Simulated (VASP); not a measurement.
Set up this calculation in VASP 6.6.1, as the native input.

* Task: relaxation of the atoms
* Functional: r2SCAN
* Potentials or basis: VASP PAW PBE potentials, release 64 (Si, C)
* Cutoff: 520 eV
* k mesh: 12 × 12 × 6
* Occupations: gaussian, width 0.02 eV
* Spin: no spin polarisation
* Dipole correction: no
* Further INCAR settings: ALGO = Normal; EDIFF = 1e-06; IBRION = 2; EDIFFG = -0.008; NSW = 60

Crystal: SiC.

```
Si C
1.0
     3.07530    0.00000    0.00000
    -1.53765    2.66329    0.00000
     0.00000    0.00000    5.14931
Si C
2 2
Direct
  0.33333 0.66667 0.49960
  0.66667 0.33333 0.99960
  0.33333 0.66667 0.87540
  0.66667 0.33333 0.37540
```

This cell differs from its parent crystal: strain along c alone, the other axes held: +2.0 %.

One way to write it, as run:

POSCAR

```
SiC
1.0
    3.0752975751      0.0000000000      0.0000000000
   -1.5376487876      2.6632858243      0.0000000000
    0.0000000000      0.0000000000      5.1493078206
Si C
2 2
Direct
    0.3333333333      0.6666666667      0.4996013827
    0.6666666667      0.3333333333      0.9996013827
    0.3333333333      0.6666666667      0.8753986173
    0.6666666667      0.3333333333      0.3753986173
```

INCAR.step1

```
SYSTEM = SiC
ALGO = Normal
EDIFF = 1E-4
ENCUT = 520
GGA = PE
ISMEAR = 0
LASPH = .True.
LCHARG = .False.
LREAL = .False.
LWAVE = .True.
NELM = 60
PREC = Accurate
SIGMA = 0.02
```

INCAR.step2

```
SYSTEM = SiC
ALGO = Normal
EDIFF = 1E-6
EDIFFG = -0.008
ENCUT = 520
IBRION = 2
ISIF = 2
ISMEAR = 0
ISTART = 1
LASPH = .True.
LCHARG = .False.
LMIXTAU = .True.
LREAL = .False.
LWAVE = .False.
METAGGA = R2SCAN
NELM = 60
NSW = 60
PREC = Accurate
SIGMA = 0.02
```

KPOINTS

```
k-points
0
Gamma
  12 12 6
  0 0 0
```

Potentials or basis: VASP PAW PBE potentials, release 64 (Si, C).

The run is started by

```console
$ cat potpaw_PBE.64/Si/POTCAR potpaw_PBE.64/C/POTCAR > POTCAR
$ cp INCAR.step1 INCAR
$ mpirun -np 1 vasp_std > vasp.out
$ cp INCAR.step2 INCAR
$ mpirun -np 1 vasp_std > vasp.out
```

It gave:

```
Energy gained by relaxing : 0.3 meV/atom
Ionic steps               : 3
Pressure after relaxing   : -4.4 GPa
Band gap on the k mesh    : 2.55 eV (least direct gap 4.60 eV)
```

Caveat: the cell differs from its parent crystal (strain along c alone, the other axes held: +2.0 %); the PAW data sets were made with another functional, which shifts forces and pressure a little.

Run time: 2.4 min on 1 thread of AMD EPYC 9R45 96-Core Processor (Zen 5), on a shared host, peak memory 0.15 GiB.
